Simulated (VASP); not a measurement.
# Ta2SN4 (R-3m) in VASP: single point with PBE

Aim: the single point of Ta2SN4 with PBE.

Program: VASP 6.6.1. These are calculated values, not measurements. Logs are shortened: lines on timing, memory, paths and dates and some standing lists are left out, and cuts for length are marked.

### 1 The cell of the first run

It takes space group R-3m (No. 166, trigonal). The conventional cell has a = 3.539 Å, b = 3.539 Å, c = 22.504 Å, α = 90.00°, β = 90.00°, γ = 120.00°. Within 2.7 Å of Ta (site symmetry 3m) lie 7 N at 2.04 to 2.42 Å. Within 3.8 Å of S (site symmetry -3m) lie 8 N at 2.85 to 3.35 Å and 6 Ta at 2.90 Å and 6 S at 3.54 Å. N (site symmetry 3m) has 4 Ta at 2.09 to 2.42 Å and 6 N at 2.19 to 2.46 Å within 2.8 Å. Within 2.7 Å of N (site symmetry 3m) lie 3 Ta at 2.04 Å and 3 N at 2.46 Å.

The cell was generated, and may not be a known phase.

### 2 Single point, PBE

Input file INCAR:

```
ALGO     = Normal         # electronic algorithm
EDIFF    = 1E-6           # SCF threshold, eV
ENCUT    = 600            # plane-wave cutoff, eV
GGA      = PE             # functional
GGA_COMPAT= False        
ISIF     = 2              # what is computed and relaxed
ISMEAR   = 0              # smearing method
LASPH    = True           # aspherical terms in the spheres
LCHARG   = True           # write CHGCAR
LELF     = True           # ELF
LREAL    = False          # projectors in reciprocal space
LVHAR    = True         
LWAVE    = False          # write WAVECAR
NBANDS   = 33             # bands
NELM     = 120            # most SCF steps
PREC     = Accurate       # precision mode
SIGMA    = 0.15           # smearing width, eV
```

Input file KPOINTS:

```
k-points
0
Gamma
  4 4 4
```

Input file POSCAR:

```
Ta2SN4
1.0
    1.7693480392      1.0215335649      7.5013182324
   -1.7693480392      1.0215335649      7.5013182324
    0.0000000000     -2.0430671353      7.5013182316
Ta S N
2 1 4
Direct
    0.2419765697      0.2419765697      0.2419765697
    0.7580234303      0.7580234303      0.7580234303
    0.0000000000      0.0000000000      0.0000000000
    0.1489520314      0.1489520314      0.1489520314
    0.8510479686      0.8510479686      0.8510479686
    0.4217606987      0.4217606987      0.4217606987
    0.5782393013      0.5782393013      0.5782393013
```

Potentials or basis: VASP PAW PBE potentials, release 64 (Ta_pv, S, N).

Launch:

```bash
cat potpaw_PBE.64/Ta_pv/POTCAR potpaw_PBE.64/S/POTCAR potpaw_PBE.64/N/POTCAR > POTCAR
mpirun -np 1 vasp_std > vasp.out
```

OUTCAR:

```text
EDIFF = 1E-6
   ENCUT = 600
   GGA = PE
   ISIF = 2
   ISMEAR = 0
   LASPH = True
   LREAL = False
   NELM = 120
   PREC = Accurate

 ion  position               nearest neighbor table
   1  0.242  0.242  0.242-   7 2.04   7 2.04   7 2.04   4 2.09   5 2.42   5 2.42   5 2.42   3 2.90
                             3 2.90   3 2.90
   2  0.758  0.758  0.758-   6 2.04   6 2.04   6 2.04   5 2.09   4 2.42   4 2.42   4 2.42   3 2.90
                             3 2.90   3 2.90
   3  0.000  0.000  0.000-   2 2.90   1 2.90   2 2.90   2 2.90   1 2.90   1 2.90
   4  0.149  0.149  0.149-   1 2.09   2 2.42   2 2.42   2 2.42
   5  0.851  0.851  0.851-   2 2.09   1 2.42   1 2.42   1 2.42
   6  0.422  0.422  0.422-   2 2.04   2 2.04   2 2.04
   7  0.578  0.578  0.578-   1 2.04   1 2.04   1 2.04

  LATTYP: Found a trigonal (rhomboedric) cell.
 ALAT       =     7.7745674177
 COS(alpha) =     0.8964132837

  Lattice vectors:

 A1 = (   1.7693480392,   1.0215335649,   7.5013182324)
 A2 = (  -1.7693480392,   1.0215335649,   7.5013182324)
 A3 = (   0.0000000000,  -2.0430671353,   7.5013182316)

Analysis of symmetry for initial positions (statically):
=====================================================================
 Subroutine PRICEL returns:
 Original cell was already a primitive cell.

 Routine SETGRP: Setting up the symmetry group for a
 trigonal (rhombohedral) supercell.

 Subroutine GETGRP returns: Found 12 space group operations
 (whereof 12 operations were pure point group operations)
 out of a pool of 12 trial point group operations.

The static configuration has the point symmetry D_3d.

Analysis of symmetry for dynamics (positions and initial velocities):
=====================================================================
 Subroutine PRICEL returns:
 Original cell was already a primitive cell.

 Routine SETGRP: Setting up the symmetry group for a
 trigonal (rhombohedral) supercell.

 Subroutine GETGRP returns: Found 12 space group operations
 (whereof 12 operations were pure point group operations)
 out of a pool of 12 trial point group operations.

The dynamic configuration has the point symmetry D_3d.

 Subroutine INISYM returns: Found 12 space group operations
 (whereof 12 operations are pure point group operations),
 and found     1 'primitive' translations

----------------------------------------------------------------------------------------

                                     Primitive cell

  volume of cell :      81.3495

  direct lattice vectors                    reciprocal lattice vectors
     1.769348039  1.021533565  7.501318232     0.282589965  0.163153392  0.044436634
    -1.769348039  1.021533565  7.501318232    -0.282589965  0.163153392  0.044436634
     0.000000000 -2.043067135  7.501318232     0.000000000 -0.326306784  0.044436634

  length of vectors
     7.774567418  7.774567418  7.774567418     0.329318587  0.329318587  0.329318587

  position of ions in fractional coordinates (direct lattice)
     0.241976570  0.241976570  0.241976570
     0.758023430  0.758023430  0.758023430
     0.000000000  0.000000000  0.000000000
     0.148952031  0.148952031  0.148952031
     0.851047969  0.851047969  0.851047969
     0.421760699  0.421760699  0.421760699
     0.578239301  0.578239301  0.578239301

  ion indices of the primitive-cell ions
   primitive index   ion index
                 1           1
                 2           2
                 3           3
                 4           4
                 5           5
                 6           6
                 7           7

----------------------------------------------------------------------------------------

 KPOINTS: k-points

Automatic generation of k-mesh.
 Grid dimensions read from file:
 generate k-points for:    4    4    4

 Generating k-lattice:

  Cartesian coordinates                     Fractional coordinates (reciprocal lattice)
     0.070647491  0.040788348  0.011109159     0.250000000  0.000000000  0.000000000
    -0.070647491  0.040788348  0.011109159     0.000000000  0.250000000  0.000000000
     0.000000000 -0.081576696  0.011109158    -0.000000000 -0.000000000  0.250000000

  Length of vectors
     0.082329647  0.082329647  0.082329647

  Shift w.r.t. Gamma in fractional coordinates (k-lattice)
     0.000000000  0.000000000  0.000000000

 Subroutine IBZKPT returns following result:
 ===========================================

 Found     13 irreducible k-points:

 Following reciprocal coordinates:
            Coordinates               Weight
  0.000000  0.000000  0.000000      1.000000
  0.250000 -0.000000  0.000000      6.000000
  0.500000 -0.000000  0.000000      3.000000
  0.250000  0.250000  0.000000      6.000000
  0.500000  0.250000  0.000000     12.000000
 -0.250000  0.250000  0.000000      6.000000
  0.500000  0.500000  0.000000      3.000000
  0.250000  0.250000  0.250000      2.000000
  0.500000  0.250000  0.250000      6.000000
 -0.250000  0.250000  0.250000      6.000000
  0.500000  0.500000  0.250000      6.000000
 -0.250000  0.500000  0.250000      6.000000
  0.500000  0.500000  0.500000      1.000000
   k-points           NKPTS =     13   k-points in BZ     NKDIM =     13   number of bands    NBANDS=     33
   number of dos      NEDOS =    301   number of ions     NIONS =      7
   total plane-waves  NPLWV = 262144
   dimension x,y,z NGX =    64 NGY =   64 NGZ =   64
   dimension x,y,z NGXF=   128 NGYF=  128 NGZF=  128
   ions per type =               2   1   4
   NGX,Y,Z   is equivalent  to a cutoff of  13.69, 13.69, 13.69 a.u.
   NGXF,Y,Z  is equivalent  to a cutoff of  27.37, 27.37, 27.37 a.u.
 SYSTEM =  unknown system
   PREC   = accura    normal or accurate (medium, high low for compatibility)
   ISTART =      0    job   : 0-new  1-cont  2-samecut
   ICHARG =      2    charge: 1-file 2-atom 10-const
   ISPIN  =      1    spin polarized calculation?
   LNONCOLLINEAR =      F non collinear calculations
   LSORBIT =      F    spin-orbit coupling
   LASPH  =      T    aspherical Exc in radial PAW
   ENCUT  =  600.0 eV  44.10 Ry    6.64 a.u.  15.53 15.53 15.53*2*pi/ulx,y,z
   NELM   =    120;   NELMIN=  2; NELMDL= -5     # of ELM steps
   EDIFF  = 0.1E-05   stopping-criterion for ELM
   LREAL  =      F    real-space projection
   EDIFFG = 0.1E-04   stopping-criterion for IOM
   NSW    =      0    number of steps for IOM
   IBRION =     -1    ionic relax: 0-MD 1-quasi-New 2-CG
   NFREE  =      0    steps in history (QN), initial steepest desc. (CG)
   ISIF   =      2    stress and relaxation
   ISYM   =      2    0-nonsym 1-usesym 2-fastsym
   POTIM  = 0.5000    time-step for ionic-motion
   TEBEG  =    0.0;   TEEND  =   0.0 temperature during run
   PSTRESS=    0.0 pullay stress
   NELECT =      48.0000    total number of electrons
   NUPDOWN=      -1.0000    fix difference up-down
   EMIN   =  10.00;   EMAX   =-10.00  energy-range for DOS
   EFERMI =   0.00;   METHOD = LEGACY
   ISMEAR =     0;   SIGMA  =   0.15  broadening in eV -4-tet -1-fermi 0-gaus
   EFERMI_NEDOS =   21; number of points for ismear=-14 and -15
   IALGO  =     38    algorithm
   IMIX   =      4    mixing-type and parameters
     AMIX     =   0.40;   BMIX     =  1.00
     AMIX_MAG =   1.60;   BMIX_MAG =  1.00
  volume/ion in A,a.u.               =      11.62        78.42
  Fermi-wavevector in a.u.,A,eV,Ry     =   1.373105  2.594792 25.652650  1.885417
  Thomas-Fermi vector in A             =   2.498652
   LORBIT       =      0    0 simple, 1 ext, 2 COOP (PROOUT), +10 PAW based schemes
   GGA     = PE    functional components
   LHFCALC =     F    Hartree Fock is set to
   AEXX    =    0.0000 exact exchange contribution
   IVDW    =     0    specifies the selected vdW correction
   LEPSILON=     F    determine dielectric tensor
   LRPA    =     F    only Hartree local field effects (RPA)
 non-spin polarized calculation
 Gauss-broadening in eV      SIGMA  =   0.15
  energy-cutoff  :      600.00
  volume of cell :       81.35
 maximum number of plane-waves:      2730
 NGX is ok and might be reduce to    64

 number of electron      48.0000002 magnetization

 Free energy of the ion-electron system (eV)
  ---------------------------------------------------
  ext. energy  EPLUGINS =         0.00000000
  ---------------------------------------------------
  free energy    TOTEN  =       -60.20624970 eV

  energy without entropy =      -60.19674610  energy(sigma->0) =      -60.20149790

 E-fermi :   6.1955     XC(G=0): -12.0224

 val. band max:        6.0626840108   @ k =   0.2500   0.2500   0.0000
 cond. band min:       6.3666853019   @ k =  -0.2500   0.2500   0.2500
 fundamental gap:      0.3040012912
 Fermi energy:         6.1955457889

 k-point     1 :       0.0000    0.0000    0.0000
  band No.  band energies     occupation
      1     -29.2541      2.00000
      2     -29.1848      2.00000
      3     -29.0133      2.00000
      4     -29.0133      2.00000
      5     -29.0080      2.00000
      6     -29.0080      2.00000
[... 25 lines left out ...]
     32      10.0604      0.00000
     33      13.1948      0.00000

 k-point     2 :       0.2500   -0.0000    0.0000
  band No.  band energies     occupation
      1     -29.2327      2.00000
      2     -29.1817      2.00000
      3     -29.1255      2.00000
      4     -29.1208      2.00000
      5     -29.0397      2.00000
      6     -29.0333      2.00000
[... 25 lines left out ...]
     32      10.7473      0.00000
     33      11.9796      0.00000
[... 358 lines left out ...]
     32      11.0314      0.00000
     33      11.3198      0.00000

 k-point    13 :       0.5000    0.5000    0.5000
  band No.  band energies     occupation
      1     -29.2487      2.00000
      2     -29.1903      2.00000
      3     -29.0131      2.00000
      4     -29.0131      2.00000
      5     -29.0082      2.00000
      6     -29.0082      2.00000
[... 25 lines left out ...]
     32      11.4467      0.00000
     33      13.6434      0.00000

------------------------ aborting loop because EDIFF is reached ----------------------------------------

  FORCE on cell =-STRESS in cart. coord.  units (eV):
  Direction    XX          YY          ZZ          XY          YZ          ZX
  --------------------------------------------------------------------------------------
  -------------------------------------------------------------------------------------
  Total        0.2988751      0.2988751      0.1357255      0.0000000      0.0000000      0.0000000
  in kB        5.8863427      5.8863427      2.6731137      0.0000000      0.0000000      0.0000000
  external PRESSURE =       4.8152663 kB  Pullay stress =       0.0000000 kB

 VOLUME and BASIS-vectors are now :
 -----------------------------------------------------------------------------
  energy-cutoff  :      600.00
  volume of cell :       81.35
      direct lattice vectors                 reciprocal lattice vectors
     1.769348039  1.021533565  7.501318232     0.282589965  0.163153392  0.044436634
    -1.769348039  1.021533565  7.501318232    -0.282589965  0.163153392  0.044436634
     0.000000000 -2.043067135  7.501318232     0.000000000 -0.326306784  0.044436634

 POSITION                                       TOTAL-FORCE (eV/Angst)
 -----------------------------------------------------------------------------------
      0.00000     -0.00000      5.44543         0.000000     -0.000000      0.037987
      0.00000     -0.00000     17.05852         0.000000      0.000000     -0.037987
      0.00000      0.00000      0.00000         0.000000      0.000000      0.000000
      0.00000     -0.00000      3.35201         0.000000      0.000000     -0.018420
      0.00000     -0.00000     19.15194         0.000000     -0.000000      0.018420
      0.00000     -0.00000      9.49128         0.000000      0.000000     -0.006920
      0.00000     -0.00000     13.01267         0.000000     -0.000000      0.006920
 -----------------------------------------------------------------------------------
    total drift:                                0.000000      0.000000     -0.000000

  FREE ENERGIE OF THE ION-ELECTRON SYSTEM (eV)
  ---------------------------------------------------
  free  energy   TOTEN  =       -60.2062497013 eV

  energy  without entropy=      -60.1967461033  energy(sigma->0) =      -60.20149790
```

It took 6.1 min on 1 thread of Intel Xeon 8481C, shared host; peak memory 0.56 GiB.

Results:

```
Free energy            : -60.2062 eV
Pressure               : 0.5 GPa
Largest force          : 0.038 eV/Å
Band gap on the k mesh : zero (bands 24 and 25 overlap by 0.66 eV)
```

Forces in eV/Å, atoms in the order of the input:
```
Ta   0.000  0.000  0.038
Ta   0.000  0.000 -0.038
S    0.000  0.000  0.000
N    0.000  0.000 -0.018
N    0.000  0.000  0.018
N    0.000  0.000 -0.007
N    0.000  0.000  0.007
```

Levels at points of the mesh, in eV from the Fermi level:
| k point | band 20 | band 21 | band 22 | band 23 | band 24 | band 25 | band 26 | band 27 | band 28 | band 29 |
| --- | --- | --- | --- | --- | --- | --- | --- | --- | --- | --- |
| (0.00, 0.00, 0.00) | -3.71 | -1.48 | -1.00 | -1.00 | 0.26 | 0.26 | 0.54 | 1.96 | 1.96 | 2.18 |
| (0.50, 0.00, 0.00) | -2.82 | -2.47 | -2.27 | -2.01 | -0.28 | 0.48 | 0.61 | 1.90 | 2.52 | 2.94 |
| (0.50, 0.50, 0.00) | -2.92 | -2.34 | -1.61 | -0.58 | -0.45 | -0.40 | 1.00 | 1.23 | 1.86 | 3.37 |
| (0.50, 0.50, 0.50) | -3.54 | -1.05 | -0.59 | -0.59 | -0.16 | 0.19 | 0.19 | 1.00 | 1.00 | 2.32 |

Caveat: the k points lie up to 0.52 Å⁻¹ apart, too coarse for converged energies and pressures of a metal; spin-orbit coupling is left out, which moves the levels of the heavy elements.

The gap in the log of VASP goes by the Fermi energy; the results here count the filled bands.